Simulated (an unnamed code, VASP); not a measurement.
**Two plane-wave programs on BN**

```
N B
1.0
     2.49824    0.00000    0.00000
    -1.24912    2.16354    0.00000
     0.00000    0.00000    6.63570
N B
2 2
Direct
  0.66667 0.33333 0.25000
  0.33333 0.66667 0.75000
  0.66667 0.33333 0.75000
  0.33333 0.66667 0.25000
```

Alike in both runs: functional PBE-based screened hybrid with a share of 0.25 of exact exchange and HFSCREEN = 0.3; k mesh 6 × 6 × 2; occupations fermi-dirac, width 0.05 eV; no spin polarisation.

```csv
,VASP,unnamed code
version,VASP 6.6.1,unnamed code
potentials or method,"VASP PAW PBE potentials, release 64 (N, B)",unnamed-code PAW
plane-wave cutoff (eV),520,420
valence electrons in the cell,16,16
task,single point,band structure
```

The unnamed code gave:

| Property | Result |
| --- | --- |
| gap on the k mesh at the Fermi level (eV) | 5.37 |
| least direct gap on the mesh (eV) | 5.83 |
| pressure (GPa) | 0.2 |
| traceless stress, the component that is largest in VASP (GPa) | 2.36 |

Question: Estimate VASP's values.

Answer: gap on the k mesh at the Fermi level (eV): 5.35; least direct gap on the mesh (eV): 5.82; pressure (GPa): 0.4; traceless stress, the component that is largest in VASP (GPa): 1.96.

VASP's potentials were made for PBE, not for PBE-based screened hybrid. With one functional, cell and mesh, what is left measures potentials, basis and numerics.

The k mesh is coarse, so the values compare programs but aren't converged.

How long it took:

|  | VASP | unnamed code |
| --- | --- | --- |
| wall time | not given | 153 s |
| run on | 1 core | 2 threads |
| processor | AMD EPYC 9R45 (Zen 5) | Intel Xeon at 2.5 GHz (Skylake/Cascade Lake) |
| launch command | `mpirun -np 1 vasp_std > vasp.out` | `dft run input.yaml --threads 2 --pin off --max-ram 5632MiB --backend cpu --events-out ev --progress --plain --runs-dir out` |

Each run was timed once on a shared host, so it is rough. A time includes anything else that the run computed. The unnamed code was a development build. These times show the scale of the cost.
